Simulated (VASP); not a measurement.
## Hf2CO2: single point with PBE

System: Hf2CO2, a slab with vacuum.

```
O Hf C
1.0
     3.21544    0.00000    0.00000
    -1.60772    2.78466    0.00000
     0.00000    0.00000   22.78000
O Hf C
2 2 1
Direct
  0.00000 0.00000 0.46738
  0.33333 0.66667 0.67121
  0.33333 0.66667 0.50873
  0.00000 0.00000 0.62985
  0.66667 0.33333 0.56927
```

```
Program             : VASP 6.6.1
Task                : single point
Functional          : PBE
Potentials or basis : VASP PAW PBE potentials, release 64 (O, Hf_pv, C)
Cutoff              : 520 eV
k mesh              : 12 × 12 × 1
Occupations         : gaussian, width 0.04 eV
Spin                : no spin polarisation
```

- Largest force: 0.166 eV/Å
- Band gap on the k mesh: 0.92 eV (least direct gap 2.03 eV)

Forces in eV/Å, atoms in the order of the input:
```
O    0.000  0.000 -0.166
O    0.000  0.000  0.164
Hf   0.000  0.000  0.047
Hf   0.000  0.000 -0.053
C    0.000  0.000  0.008
```

Levels at points of the mesh, in eV from the valence-band top:
```csv
k point,band 14,band 15,band 16,band 17,band 18,band 19,band 20,band 21,band 22,band 23
"(0.00, 0.00, 0.00)",-4.78,-4.48,-1.55,0.00,0.00,2.35,2.35,2.60,3.99,3.99
"(0.50, 0.00, 0.00)",-3.88,-3.81,-3.23,-1.60,-1.11,0.92,3.50,4.94,5.09,5.47
```

Run time: 2.7 min on 1 thread of Intel Xeon 8481C, with other jobs on the host, peak memory 0.37 GiB.

Caveat: spin-orbit coupling is left out, which moves the levels of the heavy elements.
